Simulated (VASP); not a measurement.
Here is a VASP 6.6.1 calculation.

File INCAR:

```
PREC = Accurate
ENCUT = 520
EDIFF = 1E-6
ISMEAR = 0
SIGMA = 0.1
LREAL = F
LASPH = T
NELM = 60
ALGO = Normal
ISIF = 2
LWAVE = F
LCHARG = F
GGA = PE
NBANDS = 26
```

KPOINTS

```
Automatic mesh
0
Gamma
  12 12 8
```

Contents of POSCAR:

```
In2SiS
1.0
    4.7513507890      0.0000000000      0.0000000000
   -2.3756753945      4.1147904856      0.0000000000
    0.0000000000      0.0000000000      5.5743105578
In Si S
2 1 1
Direct
    0.3333333333      0.6666666667      0.0000000000
    0.0000000000      0.0000000000      0.0000000000
    0.0000000000      0.0000000000      0.5000000000
    0.6666666667      0.3333333333      0.5000000000
```

Potentials or basis: VASP PAW PBE potentials, release 64 (In_d, Si, S).

Command:

```console
$ cat potpaw_PBE.64/In_d/POTCAR potpaw_PBE.64/Si/POTCAR potpaw_PBE.64/S/POTCAR > POTCAR
$ mpirun -np 1 vasp_std > vasp.out
```

Q: What does it give for the band gap on the k mesh?

A: Zero (bands 18 and 19 overlap by 1.44 eV).

Q: What does it give for the pressure?

A: 0.0 GPa.

Caveat: spin-orbit coupling is left out, which moves the levels of the heavy elements.

Cost: the PBE single point behind this (4 atoms in its input) took 1.9 min on one MPI rank of Intel Xeon 6975P-C (Granite Rapids). The host was shared, so the time is rough.
